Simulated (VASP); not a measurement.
ScAl4:

```
Sc Al
1.0
     2.87060    0.00000    0.00000
    -1.43530    2.48601    0.00000
     0.00000    0.00000   22.68257
Sc Al
2 8
Direct
  0.33333 0.66667 0.75000
  0.66667 0.33333 0.25000
  0.33333 0.66667 0.95000
  0.33333 0.66667 0.15000
  0.33333 0.66667 0.35000
  0.33333 0.66667 0.55000
  0.66667 0.33333 0.05000
  0.66667 0.33333 0.45000
  0.66667 0.33333 0.65000
  0.66667 0.33333 0.85000
```

| Quantity | Value |
| --- | --- |
| Program | VASP 6.6.1 |
| Task | relaxation of cell and atoms |
| Functional | PBE |
| Potentials or basis | VASP PAW PBE potentials, release 64 (Sc_sv, Al) |
| Cutoff | 600 eV |
| k mesh | 6 × 6 × 1 |
| Occupations | gaussian, width 0.1 eV |
| Spin | no spin polarisation |

At the start: pressure 10.6 GPa; volume 16.19 Å³/atom.

Task: How do energy, volume and symmetry change on relaxing?

Result: Over 9 steps the energy falls by 76.7 meV/atom and the volume is 18.22 Å³/atom (+12.6 %); space group P6_3/mmc (No. 194, to 0.1 Å) before and after.

Step by step:
```tsv
step	energy change (eV)	largest force (eV/Å)	pressure (GPa)	volume (Å³)
1	0.0000	0.7890	10.63	161.87
2	-0.6630	0.2342	-2.10	188.36
3	-0.6908	0.3136	-0.32	183.26
4	-0.7393	0.2460	-0.16	183.14
5	-0.7502	0.1925	-0.02	183.05
6	-0.7506	0.1783	0.02	183.03
7	-0.7596	0.1015	-0.07	183.07
8	-0.7652	0.0730	-0.20	183.12
9	-0.7666	0.0223	0.10	182.23
```

Final structure:
```
CELL_PARAMETERS angstrom
3.01606 0.00000 0.00000
-1.50803 2.61198 0.00000
0.00000 0.00000 23.13174
ATOMIC_POSITIONS crystal
Sc 0.33333 0.66667 0.75000
Sc 0.66667 0.33333 0.25000
Al 0.33333 0.66667 0.95066
Al 0.33333 0.66667 0.14599
Al 0.33333 0.66667 0.35401
Al 0.33333 0.66667 0.54934
Al 0.66667 0.33333 0.04934
Al 0.66667 0.33333 0.45066
Al 0.66667 0.33333 0.64599
Al 0.66667 0.33333 0.85401
```

Caveat: the k points lie up to 0.40 Å⁻¹ apart in the final cell, too coarse for converged energies and pressures of a metal; the highest band is partly filled, so the run has too few bands.

Time and hardware: the PBE cell relaxation behind this (10 atoms in its input) took 4.7 min of wall time on one MPI rank of Intel Xeon 6975P-C (Granite Rapids). Command: `mpirun -np 1 vasp_std > vasp.out`. The host was shared with other jobs.
